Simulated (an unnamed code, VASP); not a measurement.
# One calculation of Al3Pt, two programs

```
CELL_PARAMETERS angstrom
4.14196 0.00421 0.00104
-2.06741 3.58612 -0.00085
0.00249 -0.00175 10.01396
ATOMIC_POSITIONS crystal
Al 0.33343 0.66691 0.15762
Al 0.33449 0.66641 0.65777
Al 0.66549 0.33352 0.34240
Al 0.66661 0.33327 0.84258
Al 0.99966 0.00009 0.99990
Al 0.00009 0.99972 0.49997
Pt 0.99950 0.00010 0.24990
Pt 0.00073 0.99998 0.74986
```

Change from the starting cell: cell x2, atoms moved at random (sigma 0.05 Å) and cell strained at random (1.5 %), then relaxed without symmetry.

Alike in both runs: functional PBE; k mesh 6 × 6 × 2; occupations gaussian, width 0.2 eV; no spin polarisation.

The unnamed code relaxed the structure, and its values are those at the end. VASP's run is a single point on that final structure, the one shown.

|  | VASP | unnamed code |
| --- | --- | --- |
| version | VASP 6.6.1 | unnamed code |
| potentials or method | VASP PAW PBE potentials, release 64 (Al, Pt), cutoff 520 eV | scalar-relativistic, plane waves, PAW |
| valence electrons in the cell | 38 | 54 |

|  | VASP | unnamed code | unnamed code less VASP |
| --- | --- | --- | --- |
| gap on the k mesh at the Fermi level (eV) | none | none | - |
| pressure (GPa) | -0.3 | -0.2 | +0.13 |
| rms of the force components (eV/Å) | 0.005 | 0.005 | +0.0004 |

A gap of «none» marks a metal or a gap that the smearing closes. With one functional, cell and mesh, what is left measures potentials, basis and numerics. VASP's potentials hold 38 valence electrons a cell and the unnamed code's 54, so a difference there can come from the potentials and not from the codes.

Neither program's run includes spin-orbit coupling.

Time and hardware:

|  | unnamed code | VASP |
| --- | --- | --- |
| wall time | 150 s | not given |
| run on | 1 thread | 1 core |
| processor | Intel Xeon at 2.5 GHz (Skylake/Cascade Lake) | AMD EPYC 7R13 (Zen 3) |
| launch command | `dft run input.yaml --threads 1 --pin off --max-ram 2560MiB --backend cpu --events-out ev --progress --plain --runs-dir out` | `mpirun -np 1 vasp_std > vasp.out` |

Each run was timed once on a host shared with other jobs, which can slow it. The unnamed code's time covers its whole relaxation, of 4 steps. The unnamed code was a development build. These times show the scale of the cost.
